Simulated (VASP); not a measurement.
**Si3N: single point with PBE+D3(BJ)**

System: Si3N, a slab with vacuum.

```xyz
8
Lattice="3.8333 0.0000 0.0000 0.0000 5.4212 0.0000 0.0000 0.0000 22.4878" Properties=species:S:1:pos:R:3 pbc="T T T"
Si    1.9167    0.0000    4.0000
Si    0.0000    1.3553    4.0000
Si    0.0000    2.7316    5.8663
Si    1.9167    4.0448    5.8663
Si    1.9167    0.0466    7.6878
Si    0.0000    1.3087    7.6878
N     2.5556    3.6608   11.3878
N     2.5556    3.6608   12.4878
```

* Program: VASP 6.6.1
* Task: single point
* Functional: PBE
* Dispersion: D3(BJ)
* Potentials or basis: VASP PAW PBE potentials, release 64 (Si, N_h)
* Cutoff: 1000 eV
* k mesh: 7 × 5 × 1
* Occupations: gaussian, width 0.05 eV
* Spin: no spin polarisation
* Dipole correction: yes
* Further INCAR settings: ALGO = Normal; EDIFF = 1e-06; NBANDS = 27; NELMDL = -8

The largest force is 0.557 eV/Å. The band gap on the k mesh is zero (bands 17 and 18 overlap by 0.28 eV) and the dispersion energy per atom is -0.200 eV.

Forces on the atoms (eV/Å):
```
Si   0.001  0.554 -0.055
Si  -0.001 -0.555 -0.055
Si   0.000 -0.082  0.002
Si   0.000  0.079  0.004
Si  -0.003  0.010  0.059
Si   0.002 -0.005  0.074
N    0.002 -0.004 -0.432
N   -0.001  0.002  0.403
```

Levels at points of the mesh, in eV from the Fermi level:
```csv
k point,band 15,band 16,band 17,band 18,band 19,band 20
"(0.00, 0.00, 0.00)",-0.71,-0.41,-0.30,0.27,1.19,2.07
```

Run time: 16 min on 1 thread of Intel(R) Xeon(R) 6975P-C (Granite Rapids), on a shared host, peak memory 1.2 GiB.
